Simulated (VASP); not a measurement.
Here is a VASP 6.6.1 calculation.

File INCAR:

```
SYSTEM = OsO3F2
ALGO     = Normal         ! electronic algorithm
EDIFF    = 1E-6           ! SCF threshold, eV
ENCUT    = 520            ! plane-wave cutoff, eV
GGA      = PE             ! functional
ISIF     = 2              ! what is computed and relaxed
ISMEAR   = 0              ! smearing method
LASPH    = .TRUE.         ! aspherical terms in the spheres
LCHARG   = .TRUE.         ! write CHGCAR
LELF     = .TRUE.         ! ELF
LREAL    = .FALSE.        ! projectors in reciprocal space
LVHAR    = .TRUE.       
LWAVE    = .FALSE.        ! write WAVECAR
NBANDS   = 29             ! bands
NELM     = 80             ! most SCF steps
PREC     = Accurate       ! precision mode
SIGMA    = 0.01           ! smearing width, eV
```

File KPOINTS:

```
k-points
0
G
  1 1 1
  0 0 0
```

The input POSCAR:

```
OsO3F2
1.0
   11.5600000000      0.0000000000      0.0000000000
    0.0000000000     12.7700000000      0.0000000000
    0.0000000000      0.0000000000     11.9500000000
Os O F
1 3 2
Direct
    0.4631029400      0.5000853600      0.4999489500
    0.3892733600      0.5000853600      0.6233288700
    0.3892733600      0.5000853600      0.3765690400
    0.6104809700      0.5000853600      0.4999489500
    0.4631764700      0.6477830900      0.4999489500
    0.4631764700      0.3523884100      0.4999489500
```

Potentials or basis: VASP PAW PBE potentials, release 64 (Os, O, F).

Command:

```console
$ cat potpaw_PBE.64/Os/POTCAR potpaw_PBE.64/O/POTCAR potpaw_PBE.64/F/POTCAR > POTCAR
$ mpirun -np 1 vasp_gam > vasp.out
```

**Question.** What does it give for the gap between the frontier levels?

**Answer.** 3.09 eV.

**Question.** What does it give for the largest force?

**Answer.** 1.198 eV/Å.

Forces on the atoms (eV/Å):
```
Os  -0.012  0.000  0.000
O   -0.593  0.000  1.039
O   -0.593  0.000 -1.039
O    1.198  0.000  0.000
F    0.000  0.604  0.000
F    0.000 -0.604  0.000
```

Caveat: spin-orbit coupling is left out, which moves the levels of the heavy elements.

The PBE single point behind this (6 atoms in its input) took 2.7 min (wall time) on one MPI rank of Intel Xeon Platinum 8488C (Sapphire Rapids). The host was shared with other jobs, which can slow a run.
